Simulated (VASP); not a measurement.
# Te2W in VASP: single point with PBEsol+D3(BJ)

Aim: the single point of Te2W with PBEsol+D3(BJ).

Program: VASP 6.6.1. These are calculated values, not measurements. Logs are shortened: lines on timing, memory, paths and dates and some standing lists are left out, and cuts for length are marked.

**1. The cell of the first run**

The cell holds a slab with vacuum, 3 atoms: a = 3.392 Å, b = 3.392 Å, c = 25.180 Å, α = 90.00°, β = 90.00°, γ = 120.00°.

**2. Single point, PBEsol+D3(BJ)**

INCAR

```
ALGO = Normal
DIPOL = 0.5 0.5 0.375
EDIFF = 1E-6
ENCUT = 400
GGA = PS
GGA_COMPAT = False
IDIPOL = 3
ISIF = 2
ISMEAR = 0
IVDW = 12
LASPH = True
LCHARG = False
LDIPOL = True
LREAL = False
LWAVE = False
NBANDS = 20
NELM = 120
NELMDL = -8
PREC = Accurate
SIGMA = 0.04
```

KPOINTS

```
k-points
0
Gamma
  12 12 1
```

POSCAR

```
Te2W
1.0
    3.3921900769      0.0000000000      0.0000000000
   -1.6960950385      2.9377227810      0.0000000000
    0.0000000000      0.0000000000     25.1800000000
Te W
2 1
Direct
    0.6666666667      0.3333333333      0.3020790395
    0.6666666667      0.3333333333      0.4489883278
    0.3333333333      0.6666666667      0.3754265013
```

Potentials or basis: VASP PAW PBE potentials, release 64 (Te, W_sv).

Command:

```console
cat potpaw_PBE.64/Te/POTCAR potpaw_PBE.64/W_sv/POTCAR > POTCAR
mpirun -np 1 vasp_std > vasp.out
```

OUTCAR:

```text
EDIFF = 1E-6
   ENCUT = 400
   GGA = PS
   ISIF = 2
   ISMEAR = 0
   IVDW = 12
   LASPH = True
   LREAL = False
   NELM = 120
   NELMDL = -8
   PREC = Accurate
 IVDW          = 12

 ion  position               nearest neighbor table
   1  0.667  0.333  0.302-   3 2.69   3 2.69   3 2.69
   2  0.667  0.333  0.449-   3 2.70   3 2.70   3 2.70
   3  0.333  0.667  0.375-   1 2.69   1 2.69   1 2.69   2 2.70   2 2.70   2 2.70

  LATTYP: Found a hexagonal cell.
 ALAT       =     3.3921900769
 C/A-ratio  =     7.4229330990

  Lattice vectors:

 A1 = (   3.3921900769,   0.0000000000,   0.0000000000)
 A2 = (  -1.6960950385,   2.9377227810,   0.0000000000)
 A3 = (   0.0000000000,   0.0000000000,  25.1800000000)

Analysis of symmetry for initial positions (statically):
=====================================================================
 Subroutine PRICEL returns:
 Original cell was already a primitive cell.

 Routine SETGRP: Setting up the symmetry group for a
 hexagonal supercell.

 Subroutine GETGRP returns: Found  6 space group operations
 (whereof  6 operations were pure point group operations)
 out of a pool of 24 trial point group operations.

The static configuration has the point symmetry C_3v.

Analysis of symmetry for dynamics (positions and initial velocities):
=====================================================================
 Subroutine PRICEL returns:
 Original cell was already a primitive cell.

 Routine SETGRP: Setting up the symmetry group for a
 hexagonal supercell.

 Subroutine GETGRP returns: Found  6 space group operations
 (whereof  6 operations were pure point group operations)
 out of a pool of 24 trial point group operations.

The dynamic configuration has the point symmetry C_3v.

 Subroutine INISYM returns: Found  6 space group operations
 (whereof  6 operations are pure point group operations),
 and found     1 'primitive' translations

----------------------------------------------------------------------------------------

                                     Primitive cell

  volume of cell :     250.9266

  direct lattice vectors                    reciprocal lattice vectors
     3.392190077  0.000000000  0.000000000     0.294794801  0.170199858  0.000000000
    -1.696095038  2.937722781  0.000000000     0.000000000  0.340399716  0.000000000
     0.000000000  0.000000000 25.180000000     0.000000000  0.000000000  0.039714059

  length of vectors
     3.392190077  3.392190077 25.180000000     0.340399716  0.340399716  0.039714059
[... 81 lines left out ...]
   IBRION =     -1    ionic relax: 0-MD 1-quasi-New 2-CG
   NFREE  =      0    steps in history (QN), initial steepest desc. (CG)
   ISIF   =      2    stress and relaxation
   ISYM   =      2    0-nonsym 1-usesym 2-fastsym
   POTIM  = 0.5000    time-step for ionic-motion
   TEBEG  =    0.0;   TEEND  =   0.0 temperature during run
   PSTRESS=    0.0 pullay stress
   NELECT =      26.0000    total number of electrons
   NUPDOWN=      -1.0000    fix difference up-down
   EMIN   =  10.00;   EMAX   =-10.00  energy-range for DOS
   EFERMI =   0.00;   METHOD = LEGACY
   ISMEAR =     0;   SIGMA  =   0.04  broadening in eV -4-tet -1-fermi 0-gaus
   EFERMI_NEDOS =   21; number of points for ismear=-14 and -15
   IALGO  =     38    algorithm
   IMIX   =      4    mixing-type and parameters
     AMIX     =   0.40;   BMIX     =  1.00
     AMIX_MAG =   1.60;   BMIX_MAG =  1.00
  volume/ion in A,a.u.               =      83.64       564.45
  Fermi-wavevector in a.u.,A,eV,Ry     =   0.768925  1.453057  8.044375  0.591245
  Thomas-Fermi vector in A             =   1.869803
   LORBIT       =      0    0 simple, 1 ext, 2 COOP (PROOUT), +10 PAW based schemes
   GGA     = PS    functional components
   LHFCALC =     F    Hartree Fock is set to
   AEXX    =    0.0000 exact exchange contribution
   IVDW    =    12    specifies the selected vdW correction
   LEPSILON=     F    determine dielectric tensor
   LRPA    =     F    only Hartree local field effects (RPA)
 non-spin polarized calculation
 Gauss-broadening in eV      SIGMA  =   0.04
  energy-cutoff  :      400.00
  volume of cell :      250.93
 maximum number of plane-waves:      4667
 NGX is ok and might be reduce to    24
   NGX = 11   NGY = 11   NGZ = 83

 number of electron      26.0000000 magnetization

 dipolmoment           0.000000      0.000000     -0.000368 electrons x Angstroem

 Free energy of the ion-electron system (eV)
  ---------------------------------------------------
  ext. energy  EPLUGINS =         0.00000000
  ---------------------------------------------------
  free energy    TOTEN  =       -20.96447097 eV

  energy without entropy =      -20.96447097  energy(sigma->0) =      -20.96447097

 E-fermi :  -0.7564     XC(G=0):  -3.5186

 val. band max:       -0.9526099221   @ k =   0.3333   0.3333   0.0000
 cond. band min:       0.2975255746   @ k =   0.1667   0.1667   0.0000
 fundamental gap:      1.2501354968
 Fermi energy:        -0.7564059230

 k-point     1 :       0.0000    0.0000    0.0000
  band No.  band energies     occupation
      1     -74.6612      2.00000
      2     -38.9772      2.00000
      3     -38.8028      2.00000
      4     -38.8028      2.00000
      5     -14.4992      2.00000
      6     -13.3529      2.00000
[... 426 lines left out ...]
     19       4.3779      0.00000
     20       6.0870      0.00000

------------------------ aborting loop because EDIFF is reached ----------------------------------------

 vacuum level on the upper side and lower side of the slab       (xc-potential included)        -0.009        -0.003

 Edisp (eV)   -1.11610

 E8    (eV) :    -0.8037

  FORCE on cell =-STRESS in cart. coord.  units (eV):
  Direction    XX          YY          ZZ          XY          YZ          ZX
  --------------------------------------------------------------------------------------
  -------------------------------------------------------------------------------------
  Total       1.37843     1.37843     0.06199    -0.00000     0.00000     0.00000
  in kB       8.80136     8.80136     0.39578    -0.00000     0.00000     0.00000
  external pressure =        6.00 kB  Pullay stress =        0.00 kB

 VOLUME and BASIS-vectors are now :
 -----------------------------------------------------------------------------
  energy-cutoff  :      400.00
  volume of cell :      250.93
      direct lattice vectors                 reciprocal lattice vectors
     3.392190077  0.000000000  0.000000000     0.294794801  0.170199858  0.000000000
    -1.696095038  2.937722781  0.000000000     0.000000000  0.340399716  0.000000000
     0.000000000  0.000000000 25.180000000     0.000000000  0.000000000  0.039714059

 POSITION                                       TOTAL-FORCE (eV/Angst)
 -----------------------------------------------------------------------------------
      1.69610      0.97924      7.60635         0.000000      0.000000     -0.057313
      1.69610      0.97924     11.30553         0.000000      0.000000     -0.011123
     -0.00000      1.95848      9.45324        -0.000000      0.000000      0.068435
 -----------------------------------------------------------------------------------
    total drift:                                0.000000     -0.000000      0.000460

  FREE ENERGIE OF THE ION-ELECTRON SYSTEM (eV)
  ---------------------------------------------------
  free  energy   TOTEN  =       -22.0805699562 eV

  energy  without entropy=      -22.0805699562  energy(sigma->0) =      -22.08056996

 vacuum level on the upper side and lower side of the slab         3.713         3.719
```

Wall time 70 s (1 thread of AMD EPYC 9R45 (Zen 5), shared host); peak memory 0.29 GiB.

What came out:

```
Free energy                : -22.0806 eV
Largest force              : 0.068 eV/Å
Band gap on the k mesh     : 1.25 eV (least direct gap 1.59 eV)
Dispersion energy per atom : -0.372 eV
```

Forces in eV/Å, atoms in the order of the input:
```
Te   0.000  0.000 -0.057
Te   0.000  0.000 -0.011
W    0.000  0.000  0.068
```

Levels at points of the mesh, in eV from the valence-band top:
| k point | band 10 | band 11 | band 12 | band 13 | band 14 | band 15 | band 16 | band 17 |
| --- | --- | --- | --- | --- | --- | --- | --- | --- |
| (0.00, 0.00, 0.00) | -1.58 | -0.95 | -0.59 | -0.59 | 3.66 | 3.66 | 3.93 | 3.93 |
| (0.50, 0.00, 0.00) | -2.35 | -2.10 | -1.09 | -0.10 | 2.14 | 2.26 | 3.41 | 3.51 |

Caveat: the PAW data sets were made with another functional, which shifts forces and pressure a little; spin-orbit coupling is left out, which moves the levels of the heavy elements.
